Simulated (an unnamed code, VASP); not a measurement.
One calculation of Cd2S, two programs

```xyz
3
Lattice="-2.6060 2.6060 3.7030 2.6060 -2.6060 3.7030 2.6060 2.6060 -3.7030" Properties=species:S:1:pos:R:3 pbc="T T T"
Cd    0.0000    0.0000    5.0016
Cd    0.0000    0.0000    2.4043
S     0.0000    0.0000    0.0000
```

Alike in both runs: functional PBE; k mesh 10 × 10 × 10; occupations gaussian, width 0.01 eV; no spin polarisation.

The unnamed code relaxed the structure, and its values are those at the end. VASP's run is a single point on that final structure, the one shown.

|  | VASP | unnamed code |
| --- | --- | --- |
| version | VASP 6.6.1 | unnamed code |
| potentials or method | VASP PAW PBE potentials, release 64 (Cd_sv_GW, S) | scalar-relativistic, plane waves, PAW |
| plane-wave cutoff (eV) | 630 | 420 |
| valence electrons in the cell | 46 | 46 |

|  | VASP | unnamed code | unnamed code less VASP |
| --- | --- | --- | --- |
| gap on the k mesh at the Fermi level (eV) | 0.23 | 0.23 | -0.003 |
| least direct gap on the mesh (eV) | 0.23 | 0.23 | -0.003 |
| pressure (GPa) | -0.1 | 0.0 | +0.12 |
| rms of the force components (eV/Å) | 0.006 | 0.000 | -0.0059 |

Cost of the runs:

- unnamed code: 27 s of wall time on 1 thread of an Intel Xeon Platinum 8259CL (Skylake/Cascade Lake), started by `dft run input.yaml --threads 1 --pin off --max-ram 2560MiB --backend cpu --events-out ev --progress --plain --runs-dir out`.

Each time is that of a single run on a shared host, so it is rough. The unnamed code's time covers its whole relaxation, of 2 steps. The unnamed code was a development build.
